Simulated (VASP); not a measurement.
# As in VASP: single point with PBE

Aim: the single point of As with PBE.

Everything below comes from runs of VASP 6.6.1. Logs are shortened: lines on timing, memory, paths and dates and some standing lists are left out, and cuts for length are marked.

## (1) The cell of the first run

The cell holds a slab with vacuum, 2 atoms: a = 3.645 Å, b = 3.645 Å, c = 22.900 Å, α = 90.00°, β = 90.00°, γ = 120.00°.

## (2) Single point, PBE

The input, INCAR:

```
  ALGO = Normal
  DIPOL = 0.5 0.5 0.651
  EDIFF = 1E-6
  ENCUT = 400
  GGA = PE
  GGA_COMPAT = F
  IDIPOL = 3
  ISIF = 2
  ISMEAR = 0
  LASPH = T
  LCHARG = F
  LDIPOL = T
  LREAL = F
  LWAVE = F
  NBANDS = 22
  NELM = 120
  NELMDL = -8
  PREC = Accurate
  SIGMA = 0.04
```

The input, KPOINTS:

```
k-points
0
Gamma
  12 12 1
```

The input, POSCAR:

```
As
1.0
    3.6452793010      0.0000000000      0.0000000000
   -1.8226396505      3.1569044785      0.0000000000
    0.0000000000      0.0000000000     22.9000000000
As
2
Direct
    0.0000000000      0.0000000000      0.6209804483
    0.6666666667      0.3333333333      0.6812664243
```

Potentials or basis: VASP PAW PBE potentials, release 64 (As_d).

On the command line:

```
> cat potpaw_PBE.64/As_d/POTCAR > POTCAR
> mpirun -np 1 vasp_std > vasp.out
```

OUTCAR:

```text
EDIFF = 1E-6
   ENCUT = 400
   GGA = PE
   ISIF = 2
   ISMEAR = 0
   LASPH = T
   LREAL = F
   NELM = 120
   NELMDL = -8
   PREC = Accurate

 ion  position               nearest neighbor table
   1  0.000  0.000  0.621-   2 2.52   2 2.52   2 2.52
   2  0.667  0.333  0.681-   1 2.52   1 2.52   1 2.52

  LATTYP: Found a hexagonal cell.
 ALAT       =     3.6452793010
 C/A-ratio  =     6.2820975045

  Lattice vectors:

 A1 = (   3.6452793010,   0.0000000000,   0.0000000000)
 A2 = (  -1.8226396505,   3.1569044785,   0.0000000000)
 A3 = (   0.0000000000,   0.0000000000,  22.9000000000)

Analysis of symmetry for initial positions (statically):
=====================================================================
 Subroutine PRICEL returns:
 Original cell was already a primitive cell.

 Routine SETGRP: Setting up the symmetry group for a
 hexagonal supercell.

 Subroutine GETGRP returns: Found 12 space group operations
 (whereof  6 operations were pure point group operations)
 out of a pool of 24 trial point group operations.

The static configuration has the point symmetry C_3v.
 The point group associated with its full space group is D_3d.

Analysis of symmetry for dynamics (positions and initial velocities):
=====================================================================
 Subroutine PRICEL returns:
 Original cell was already a primitive cell.

 Routine SETGRP: Setting up the symmetry group for a
 hexagonal supercell.

 Subroutine GETGRP returns: Found 12 space group operations
 (whereof  6 operations were pure point group operations)
 out of a pool of 24 trial point group operations.

The dynamic configuration has the point symmetry C_3v.
 The point group associated with its full space group is D_3d.

 Subroutine INISYM returns: Found 12 space group operations
 (whereof  6 operations are pure point group operations),
 and found     1 'primitive' translations

----------------------------------------------------------------------------------------

                                     Primitive cell

  volume of cell :     263.5286

  direct lattice vectors                    reciprocal lattice vectors
     3.645279301  0.000000000  0.000000000     0.274327402  0.158382999  0.000000000
    -1.822639650  3.156904478  0.000000000     0.000000000  0.316765999  0.000000000
     0.000000000  0.000000000 22.900000000     0.000000000  0.000000000  0.043668122

  length of vectors
     3.645279301  3.645279301 22.900000000     0.316765999  0.316765999  0.043668122

  position of ions in fractional coordinates (direct lattice)
     0.000000000  0.000000000  0.620980448
     0.666666667  0.333333333  0.681266424

  ion indices of the primitive-cell ions
   primitive index   ion index
                 1           1
                 2           2

----------------------------------------------------------------------------------------

 KPOINTS: k-points

Automatic generation of k-mesh.
 Grid dimensions read from file:
 generate k-points for:   12   12    1

 Generating k-lattice:

  Cartesian coordinates                     Fractional coordinates (reciprocal lattice)
     0.022860617  0.013198583  0.000000000     0.083333333  0.000000000  0.000000000
     0.000000000  0.026397167  0.000000000     0.000000000  0.083333333  0.000000000
     0.000000000  0.000000000  0.043668122     0.000000000  0.000000000  1.000000000

  Length of vectors
     0.026397167  0.026397167  0.043668122

  Shift w.r.t. Gamma in fractional coordinates (k-lattice)
     0.000000000  0.000000000  0.000000000

 Subroutine IBZKPT returns following result:
 ===========================================

 Found     19 irreducible k-points:

 Following reciprocal coordinates:
            Coordinates               Weight
  0.000000  0.000000  0.000000      1.000000
  0.083333  0.000000  0.000000      6.000000
  0.166667  0.000000  0.000000      6.000000
  0.250000  0.000000  0.000000      6.000000
  0.333333  0.000000  0.000000      6.000000
  0.416667  0.000000  0.000000      6.000000
[... 11 lines left out ...]
  0.333333  0.250000  0.000000     12.000000
  0.333333  0.333333  0.000000      2.000000
   k-points           NKPTS =     19   k-points in BZ     NKDIM =     19   number of bands    NBANDS=     22
   number of dos      NEDOS =    301   number of ions     NIONS =      2
   total plane-waves  NPLWV =  86400
   dimension x,y,z NGX =    24 NGY =   24 NGZ =  150
   dimension x,y,z NGXF=    48 NGYF=   48 NGZF=  300
   ions per type =               2
   NGX,Y,Z   is equivalent  to a cutoff of  10.95, 10.95, 10.89 a.u.
   NGXF,Y,Z  is equivalent  to a cutoff of  21.89, 21.89, 21.78 a.u.
 SYSTEM =  unknown system
   PREC   = accura    normal or accurate (medium, high low for compatibility)
   ISTART =      0    job   : 0-new  1-cont  2-samecut
   ICHARG =      2    charge: 1-file 2-atom 10-const
   ISPIN  =      1    spin polarized calculation?
   LNONCOLLINEAR =      F non collinear calculations
   LSORBIT =      F    spin-orbit coupling
   LASPH  =      T    aspherical Exc in radial PAW
   ENCUT  =  400.0 eV  29.40 Ry    5.42 a.u.   5.94  5.94 37.34*2*pi/ulx,y,z
   NELM   =    120;   NELMIN=  2; NELMDL= -8     # of ELM steps
   EDIFF  = 0.1E-05   stopping-criterion for ELM
   LREAL  =      F    real-space projection
   EDIFFG = 0.1E-04   stopping-criterion for IOM
   NSW    =      0    number of steps for IOM
   IBRION =     -1    ionic relax: 0-MD 1-quasi-New 2-CG
   NFREE  =      0    steps in history (QN), initial steepest desc. (CG)
   ISIF   =      2    stress and relaxation
   ISYM   =      2    0-nonsym 1-usesym 2-fastsym
   POTIM  = 0.5000    time-step for ionic-motion
   TEBEG  =    0.0;   TEEND  =   0.0 temperature during run
   PSTRESS=    0.0 pullay stress
   NELECT =      30.0000    total number of electrons
   NUPDOWN=      -1.0000    fix difference up-down
   EMIN   =  10.00;   EMAX   =-10.00  energy-range for DOS
   EFERMI =   0.00;   METHOD = LEGACY
   ISMEAR =     0;   SIGMA  =   0.04  broadening in eV -4-tet -1-fermi 0-gaus
   EFERMI_NEDOS =   21; number of points for ismear=-14 and -15
   IALGO  =     38    algorithm
   IMIX   =      4    mixing-type and parameters
     AMIX     =   0.40;   BMIX     =  1.00
     AMIX_MAG =   1.60;   BMIX_MAG =  1.00
  volume/ion in A,a.u.               =     131.76       889.19
  Fermi-wavevector in a.u.,A,eV,Ry     =   0.793425  1.499356  8.565188  0.629524
  Thomas-Fermi vector in A             =   1.899358
   LORBIT       =      0    0 simple, 1 ext, 2 COOP (PROOUT), +10 PAW based schemes
   GGA     = PE    functional components
   LHFCALC =     F    Hartree Fock is set to
   AEXX    =    0.0000 exact exchange contribution
   IVDW    =     0    specifies the selected vdW correction
   LEPSILON=     F    determine dielectric tensor
   LRPA    =     F    only Hartree local field effects (RPA)
 non-spin polarized calculation
 Gauss-broadening in eV      SIGMA  =   0.04
  energy-cutoff  :      400.00
  volume of cell :      263.53
 maximum number of plane-waves:      4836
 NGX is ok and might be reduce to    24

 dipolmoment           0.000000      0.000000     -0.000000 electrons x Angstroem

 number of electron      30.0000039 magnetization

 dipolmoment           0.000000      0.000000      0.000005 electrons x Angstroem

 Free energy of the ion-electron system (eV)
  ---------------------------------------------------
  ext. energy  EPLUGINS =         0.00000000
  ---------------------------------------------------
  free energy    TOTEN  =        -9.35407530 eV

  energy without entropy =       -9.35407530  energy(sigma->0) =       -9.35407530

 E-fermi :  -3.9804     XC(G=0):  -2.3808

 val. band max:       -4.1704726637   @ k =   0.0000   0.0000   0.0000
 cond. band min:      -2.4320522797   @ k =   0.3333   0.0000   0.0000
 fundamental gap:      1.7384203840
 Fermi energy:        -3.9803841915

 k-point     1 :       0.0000    0.0000    0.0000
  band No.  band energies     occupation
      1     -39.1812      2.00000
      2     -39.1812      2.00000
      3     -39.1455      2.00000
      4     -39.1455      2.00000
      5     -39.0917      2.00000
      6     -39.0746      2.00000
[... 14 lines left out ...]
     21       1.6213      0.00000
     22       2.0448      0.00000

 k-point     2 :       0.0833    0.0000    0.0000
  band No.  band energies     occupation
      1     -39.1811      2.00000
      2     -39.1794      2.00000
      3     -39.1450      2.00000
      4     -39.1440      2.00000
      5     -39.0919      2.00000
      6     -39.0756      2.00000
[... 14 lines left out ...]
     21       1.7260      0.00000
     22       2.1518      0.00000

 k-point     3 :       0.1667    0.0000    0.0000
  band No.  band energies     occupation
      1     -39.1809      2.00000
      2     -39.1744      2.00000
      3     -39.1431      2.00000
      4     -39.1397      2.00000
      5     -39.0924      2.00000
      6     -39.0785      2.00000
[... 14 lines left out ...]
     21       2.0277      0.00000
     22       2.4586      0.00000

 k-point     4 :       0.2500    0.0000    0.0000
  band No.  band energies     occupation
      1     -39.1804      2.00000
      2     -39.1675      2.00000
      3     -39.1395      2.00000
      4     -39.1333      2.00000
      5     -39.0932      2.00000
      6     -39.0832      2.00000
[... 14 lines left out ...]
     21       2.5259      0.00000
     22       2.9270      0.00000

 k-point     5 :       0.3333    0.0000    0.0000
  band No.  band energies     occupation
      1     -39.1798      2.00000
      2     -39.1609      2.00000
      3     -39.1327      2.00000
      4     -39.1254      2.00000
      5     -39.0949      2.00000
      6     -39.0894      2.00000
[... 292 lines left out ...]
 k-point    17 :       0.2500    0.2500    0.0000
  band No.  band energies     occupation
      1     -39.1811      2.00000
      2     -39.1451      2.00000
      3     -39.1317      2.00000
      4     -39.1125      2.00000
      5     -39.1025      2.00000
      6     -39.0942      2.00000
[... 14 lines left out ...]
     21       4.0209      0.00000
     22       4.3590      0.00000

 k-point    18 :       0.3333    0.2500    0.0000
  band No.  band energies     occupation
      1     -39.1813      2.00000
      2     -39.1396      2.00000
      3     -39.1269      2.00000
      4     -39.1109      2.00000
      5     -39.1034      2.00000
      6     -39.0960      2.00000
[... 14 lines left out ...]
     21       4.4609      0.00000
     22       4.8742      0.00000

 k-point    19 :       0.3333    0.3333    0.0000
  band No.  band energies     occupation
      1     -39.1815      2.00000
      2     -39.1311      2.00000
      3     -39.1311      2.00000
      4     -39.1147      2.00000
      5     -39.0990      2.00000
      6     -39.0920      2.00000
[... 14 lines left out ...]
     21       4.7079      0.00000
     22       5.5515      0.00000

------------------------ aborting loop because EDIFF is reached ----------------------------------------

 vacuum level on the upper side and lower side of the slab       (xc-potential included)        -0.008        -0.007

  FORCE on cell =-STRESS in cart. coord.  units (eV):
  Direction    XX          YY          ZZ          XY          YZ          ZX
  --------------------------------------------------------------------------------------
  -------------------------------------------------------------------------------------
  Total       -0.5267210     -0.5267210     -0.0331324      0.0000000      0.0000000      0.0000000
  in kB       -3.2023108     -3.2023108     -0.2014355      0.0000000      0.0000000      0.0000000
  external PRESSURE =      -2.2020191 kB  Pullay stress =       0.0000000 kB

 VOLUME and BASIS-vectors are now :
 -----------------------------------------------------------------------------
  energy-cutoff  :      400.00
  volume of cell :      263.53
      direct lattice vectors                 reciprocal lattice vectors
     3.645279301  0.000000000  0.000000000     0.274327402  0.158382999  0.000000000
    -1.822639650  3.156904478  0.000000000     0.000000000  0.316765999  0.000000000
     0.000000000  0.000000000 22.900000000     0.000000000  0.000000000  0.043668122

 POSITION                                       TOTAL-FORCE (eV/Angst)
 -----------------------------------------------------------------------------------
      0.00000      0.00000     14.22045         0.000000     -0.000000     -0.023655
      1.82264      1.05230     15.60100        -0.000000      0.000000      0.023655
 -----------------------------------------------------------------------------------
    total drift:                                0.000000      0.000000      0.001636

  FREE ENERGIE OF THE ION-ELECTRON SYSTEM (eV)
  ---------------------------------------------------
  free  energy   TOTEN  =        -9.3540753014 eV

  energy  without entropy=       -9.3540753014  energy(sigma->0) =       -9.35407530

 vacuum level on the upper side and lower side of the slab         1.331         1.331
```

It took 86 s on 1 thread of Intel Xeon Platinum 8259CL at 2.50GHz (Skylake/Cascade Lake), shared host; peak memory 0.29 GiB.

Results:

* Free energy: -9.3541 eV
* Largest force: 0.024 eV/Å
* Band gap on the k mesh: 1.74 eV (least direct gap 1.86 eV)

Forces in eV/Å, atoms in the order of the input:
```
As   0.000  0.000 -0.024
As   0.000  0.000  0.024
```
